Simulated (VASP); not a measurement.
# Li (Im-3m) in VASP: single point with r2SCAN

Aim: the single point of Li with r2SCAN.

All numbers are computed with VASP 6.6.1; they aren't measurements. Logs are shortened: lines on timing, memory, paths and dates and some standing lists are left out, and cuts for length are marked.

**1. The cell of the first run**

The structure is cubic, space group Im-3m (No. 229). The conventional cell has a = 3.475 Å, b = 3.475 Å, c = 3.475 Å, α = 90.00°, β = 90.00°, γ = 90.00°. Within 4.0 Å of Li (site symmetry m-3m) lie 14 Li at 3.01 to 3.47 Å.

**2. Single point, r2SCAN**

POSCAR reads:

```
Li
1.0
    3.4749158415      0.0000000000      0.0000000000
    0.0000000000      3.4749158415      0.0000000000
    0.0000000000      0.0000000000      3.4749158415
Li
2
Direct
    0.0000000000      0.0000000000      0.0000000000
    0.5000000000      0.5000000000      0.5000000000
```

INCAR.step1 reads:

```
PREC = Accurate ; ENCUT = 830
ISMEAR = -1 ; SIGMA = 0.1
LREAL = F ; LASPH = T
NELM = 120 ; NBANDS = 10
GGA = PE ; ALGO = Normal
EDIFF = 1E-5 ; LWAVE = T
LCHARG = F ; GGA_COMPAT = F
```

INCAR.step2 reads:

```
PREC = Accurate ; ENCUT = 830
EDIFF = 1E-6 ; ISMEAR = -1
SIGMA = 0.1 ; LREAL = F
LASPH = T ; NELM = 120
ALGO = Normal ; ISIF = 2
LWAVE = F ; LCHARG = F
METAGGA = R2SCAN ; LMIXTAU = T
NBANDS = 10 ; ISTART = 1
GGA_COMPAT = F
```

KPOINTS reads:

```
Automatic mesh
0
Gamma
  6 6 6
```

Potentials or basis: VASP PAW PBE potentials, release 64 (Li_sv).

Run with:

```
$ cat potpaw_PBE.64/Li_sv/POTCAR > POTCAR
$ cp INCAR.step1 INCAR
$ mpirun -np 1 vasp_std > vasp.out
$ cp INCAR.step2 INCAR
$ mpirun -np 1 vasp_std > vasp.out
```

OUTCAR:

```text
PREC = Accurate
   ENCUT = 830
   EDIFF = 1E-6
   ISMEAR = -1
   LREAL = F
   LASPH = T
   NELM = 120
   ISIF = 2
   METAGGA = R2SCAN
   ISTART = 1

 ion  position               nearest neighbor table
   1  0.000  0.000  0.000-
   2  0.500  0.500  0.500-

  LATTYP: Found a simple cubic cell.
 ALAT       =     3.4749158415

  Lattice vectors:

 A1 = (   3.4749158415,   0.0000000000,   0.0000000000)
 A2 = (   0.0000000000,   3.4749158415,   0.0000000000)
 A3 = (   0.0000000000,   0.0000000000,   3.4749158415)

Analysis of symmetry for initial positions (statically):
=====================================================================
 Subroutine PRICEL returns following result:

  LATTYP: Found a body centered cubic cell.
 ALAT       =     3.4749158415

  Lattice vectors:

 A1 = (   1.7374579208,   1.7374579208,  -1.7374579207)
 A2 = (  -1.7374579208,   1.7374579207,   1.7374579207)
 A3 = (   1.7374579208,  -1.7374579207,   1.7374579208)

   2 primitive cells build up your supercell.

 Routine SETGRP: Setting up the symmetry group for a
 simple cubic supercell.

 Subroutine GETGRP returns: Found 48 space group operations
 (whereof 48 operations were pure point group operations)
 out of a pool of 48 trial point group operations.

The static configuration has the point symmetry O_h .

Analysis of symmetry for dynamics (positions and initial velocities):
=====================================================================
 Subroutine PRICEL returns following result:

  LATTYP: Found a body centered cubic cell.
 ALAT       =     3.4749158415

  Lattice vectors:

 A1 = (   1.7374579208,   1.7374579208,  -1.7374579207)
 A2 = (  -1.7374579208,   1.7374579207,   1.7374579207)
 A3 = (   1.7374579208,  -1.7374579207,   1.7374579208)

   2 primitive cells build up your supercell.

 Routine SETGRP: Setting up the symmetry group for a
 simple cubic supercell.

 Subroutine GETGRP returns: Found 48 space group operations
 (whereof 48 operations were pure point group operations)
 out of a pool of 48 trial point group operations.

The dynamic configuration has the point symmetry O_h .

 Subroutine INISYM returns: Found 48 space group operations
 (whereof 48 operations are pure point group operations),
 and found     2 'primitive' translations

----------------------------------------------------------------------------------------

                                     Primitive cell

  volume of cell :      20.9799

  direct lattice vectors                    reciprocal lattice vectors
     1.737457921  1.737457921 -1.737457921     0.287776754  0.287776754  0.000000000
    -1.737457921  1.737457921  1.737457921    -0.000000000  0.287776754  0.287776754
     1.737457921 -1.737457921  1.737457921     0.287776754  0.000000000  0.287776754

  length of vectors
     3.009365395  3.009365395  3.009365395     0.406977788  0.406977788  0.406977788

  position of ions in fractional coordinates (direct lattice)
     0.000000000  0.000000000  0.000000000

  ion indices of the primitive-cell ions
   primitive index   ion index
                 1           1

----------------------------------------------------------------------------------------

 KPOINTS: Automatic mesh

Automatic generation of k-mesh.
 Grid dimensions read from file:
 generate k-points for:    6    6    6

 Generating k-lattice:

  Cartesian coordinates                     Fractional coordinates (reciprocal lattice)
     0.047962792  0.000000000  0.000000000     0.166666667  0.000000000  0.000000000
     0.000000000  0.047962792  0.000000000     0.000000000  0.166666667  0.000000000
     0.000000000  0.000000000  0.047962792     0.000000000  0.000000000  0.166666667

  Length of vectors
     0.047962792  0.047962792  0.047962792

  Shift w.r.t. Gamma in fractional coordinates (k-lattice)
     0.000000000  0.000000000  0.000000000

 Subroutine IBZKPT returns following result:
 ===========================================

 Found     20 irreducible k-points:

 Following reciprocal coordinates:
            Coordinates               Weight
  0.000000  0.000000  0.000000      1.000000
  0.166667  0.000000  0.000000      6.000000
  0.333333  0.000000  0.000000      6.000000
  0.500000  0.000000  0.000000      3.000000
  0.166667  0.166667  0.000000     12.000000
  0.333333  0.166667  0.000000     24.000000
[... 12 lines left out ...]
  0.500000  0.500000  0.333333      6.000000
  0.500000  0.500000  0.500000      1.000000
   k-points           NKPTS =     20   k-points in BZ     NKDIM =     20   number of bands    NBANDS=     10
   number of dos      NEDOS =    301   number of ions     NIONS =      2
   total plane-waves  NPLWV =  46656
   dimension x,y,z NGX =    36 NGY =   36 NGZ =   36
   dimension x,y,z NGXF=    72 NGYF=   72 NGZF=   72
   ions per type =               2
   NGX,Y,Z   is equivalent  to a cutoff of  17.22, 17.22, 17.22 a.u.
   NGXF,Y,Z  is equivalent  to a cutoff of  34.45, 34.45, 34.45 a.u.
 SYSTEM =  unknown system
   PREC   = accura    normal or accurate (medium, high low for compatibility)
   ISTART =      1    job   : 0-new  1-cont  2-samecut
   ICHARG =      0    charge: 1-file 2-atom 10-const
   ISPIN  =      1    spin polarized calculation?
   LNONCOLLINEAR =      F non collinear calculations
   LSORBIT =      F    spin-orbit coupling
   LASPH  =      T    aspherical Exc in radial PAW
   ENCUT  =  830.0 eV  61.00 Ry    7.81 a.u.   8.16  8.16  8.16*2*pi/ulx,y,z
   NELM   =    120;   NELMIN=  2; NELMDL=  0     # of ELM steps
   EDIFF  = 0.1E-05   stopping-criterion for ELM
   LREAL  =      F    real-space projection
[... 7 lines left out ...]
   TEBEG  =    0.0;   TEEND  =   0.0 temperature during run
   PSTRESS=    0.0 pullay stress
   NELECT =       6.0000    total number of electrons
   NUPDOWN=      -1.0000    fix difference up-down
   EMIN   =  10.00;   EMAX   =-10.00  energy-range for DOS
   EFERMI =   0.00;   METHOD = LEGACY
   ISMEAR =    -1;   SIGMA  =   0.10  broadening in eV -4-tet -1-fermi 0-gaus
   EFERMI_NEDOS =   21; number of points for ismear=-14 and -15
   IALGO  =     38    algorithm
   IMIX   =      4    mixing-type and parameters
     AMIX     =   0.40;   BMIX     =  1.00
     AMIX_MAG =   1.60;   BMIX_MAG =  1.00
  volume/ion in A,a.u.               =      20.98       141.58
  Fermi-wavevector in a.u.,A,eV,Ry     =   0.856080  1.617756  9.971339  0.732873
  Thomas-Fermi vector in A             =   1.972927
   LORBIT       =      0    0 simple, 1 ext, 2 COOP (PROOUT), +10 PAW based schemes
   METAGGA = R2SCAN    functional components
   LHFCALC =     F    Hartree Fock is set to
   AEXX    =    0.0000 exact exchange contribution
   IVDW    =     0    specifies the selected vdW correction
   LEPSILON=     F    determine dielectric tensor
   LRPA    =     F    only Hartree local field effects (RPA)
 non-spin polarized calculation
  energy-cutoff  :      830.00
  volume of cell :       41.96
 maximum number of plane-waves:      2301
 NGX is ok and might be reduce to    36

 number of electron       5.9999992 magnetization

 Free energy of the ion-electron system (eV)
  ---------------------------------------------------
  ext. energy  EPLUGINS =         0.00000000
  ---------------------------------------------------
  free energy    TOTEN  =        -4.79144335 eV

  energy without entropy =       -4.75519725  energy(sigma->0) =       -4.77332030

 E-fermi :   0.5005     XC(G=0):  -7.3569

 val. band max:        0.2666076811   @ k =   0.5000   0.3333   0.0000
 cond. band min:       0.5787359107   @ k =   0.5000   0.3333   0.1667
 fundamental gap:      0.3121282296
 Fermi energy:         0.5005095847

 k-point     1 :       0.0000    0.0000    0.0000
  band No.  band energies     occupation
      1     -47.6057      2.00000
      2     -47.5757      2.00000
      3      -3.2761      2.00000
      4       6.4907      0.00000
      5       6.4907      0.00000
      6       6.4907      0.00000
      7       8.5982      0.00000
      8       8.5982      0.00000
      9      15.1461      0.00000
     10      16.4795      0.00000

 k-point     2 :       0.1667    0.0000    0.0000
  band No.  band energies     occupation
      1     -47.6033      2.00000
      2     -47.5774      2.00000
      3      -2.9927      2.00000
      4       4.0280      0.00000
      5       6.8498      0.00000
      6       6.8498      0.00000
      7       8.9715      0.00000
      8      11.4766      0.00000
      9      14.8687      0.00000
     10      14.8687      0.00000

 k-point     3 :       0.3333    0.0000    0.0000
  band No.  band energies     occupation
      1     -47.5971      2.00000
      2     -47.5821      2.00000
      3      -2.1362      2.00000
      4       1.3703      0.00033
      5       7.9227      0.00000
      6       7.9227      0.00000
      7      10.0913      0.00000
      8      12.0971      0.00000
      9      12.0971      0.00000
     10      13.7356      0.00000

 k-point     4 :       0.5000    0.0000    0.0000
  band No.  band energies     occupation
      1     -47.5893      2.00000
      2     -47.5893      2.00000
      3      -0.6886      1.99999
      4      -0.6886      1.99999
      5       9.6916      0.00000
      6       9.6916      0.00000
      7       9.6916      0.00000
      8       9.6916      0.00000
      9      11.9573      0.00000
     10      11.9573      0.00000
[... 170 lines left out ...]
 k-point    18 :       0.5000    0.3333    0.3333
  band No.  band energies     occupation
      1     -47.5872      2.00000
      2     -47.5872      2.00000
      3       1.4565      0.00014
      4       1.4565      0.00014
      5       4.8595      0.00000
      6       4.8595      0.00000
      7       7.1854      0.00000
      8       7.1854      0.00000
      9      10.6518      0.00000
     10      10.6518      0.00000

 k-point    19 :       0.5000    0.5000    0.3333
  band No.  band energies     occupation
      1     -47.5868      2.00000
      2     -47.5868      2.00000
      3       2.2975      0.00000
      4       2.2975      0.00000
      5       4.0822      0.00000
      6       4.0822      0.00000
      7       6.6950      0.00000
      8       6.6950      0.00000
      9       9.9912      0.00000
     10       9.9912      0.00000

 k-point    20 :       0.5000    0.5000    0.5000
  band No.  band energies     occupation
      1     -47.5865      2.00000
      2     -47.5865      2.00000
      3       4.1339      0.00000
      4       4.1339      0.00000
      5       4.1339      0.00000
      6       4.1339      0.00000
      7       4.1339      0.00000
      8       4.1339      0.00000
      9       9.5664      0.00000
     10       9.5664      0.00000

------------------------ aborting loop because EDIFF is reached ----------------------------------------

  FORCE on cell =-STRESS in cart. coord.  units (eV):
  Direction    XX          YY          ZZ          XY          YZ          ZX
  --------------------------------------------------------------------------------------
  -------------------------------------------------------------------------------------
  Total       -0.0696196     -0.0696196     -0.0696196     -0.0000000      0.0000000     -0.0000000
  in kB       -2.6583333     -2.6583333     -2.6583333     -0.0000000      0.0000000     -0.0000000
  external PRESSURE =      -2.6583333 kB  Pullay stress =       0.0000000 kB

 VOLUME and BASIS-vectors are now :
 -----------------------------------------------------------------------------
  energy-cutoff  :      830.00
  volume of cell :       41.96
      direct lattice vectors                 reciprocal lattice vectors
     3.474915842  0.000000000  0.000000000     0.287776754  0.000000000  0.000000000
     0.000000000  3.474915842  0.000000000     0.000000000  0.287776754  0.000000000
     0.000000000  0.000000000  3.474915842     0.000000000  0.000000000  0.287776754

 POSITION                                       TOTAL-FORCE (eV/Angst)
 -----------------------------------------------------------------------------------
      0.00000      0.00000      0.00000         0.000000     -0.000000     -0.000000
      1.73746      1.73746      1.73746        -0.000000      0.000000      0.000000
 -----------------------------------------------------------------------------------
    total drift:                                0.000000      0.000000      0.000000

  FREE ENERGIE OF THE ION-ELECTRON SYSTEM (eV)
  ---------------------------------------------------
  free  energy   TOTEN  =        -4.7914433468 eV

  energy  without entropy=       -4.7551972531  energy(sigma->0) =       -4.77332030
```

Wall time 96 s (1 thread of Intel Xeon (Emerald Rapids), shared host); peak memory 0.21 GiB.

What came out:

* Free energy: -4.7914 eV
* Pressure: -0.3 GPa
* Band gap on the k mesh: zero (bands 3 and 4 overlap by 4.82 eV)

Levels at points of the mesh, in eV from the Fermi level:
```
           k point  band 1  band 2  band 3  band 4  band 5  band 6  band 7
(0.00, 0.00, 0.00)  -48.11  -48.08   -3.78    5.99    5.99    5.99    8.10
(0.50, 0.00, 0.00)  -48.09  -48.09   -1.19   -1.19    9.19    9.19    9.19
(0.50, 0.50, 0.00)  -48.09  -48.09    0.32    0.32    3.44    3.44   11.27
(0.50, 0.50, 0.50)  -48.09  -48.09    3.63    3.63    3.63    3.63    3.63
```

Caveat: the PAW data sets were made with another functional, which shifts forces and pressure a little.

The gap in the log of VASP goes by the Fermi energy; the results here count the filled bands.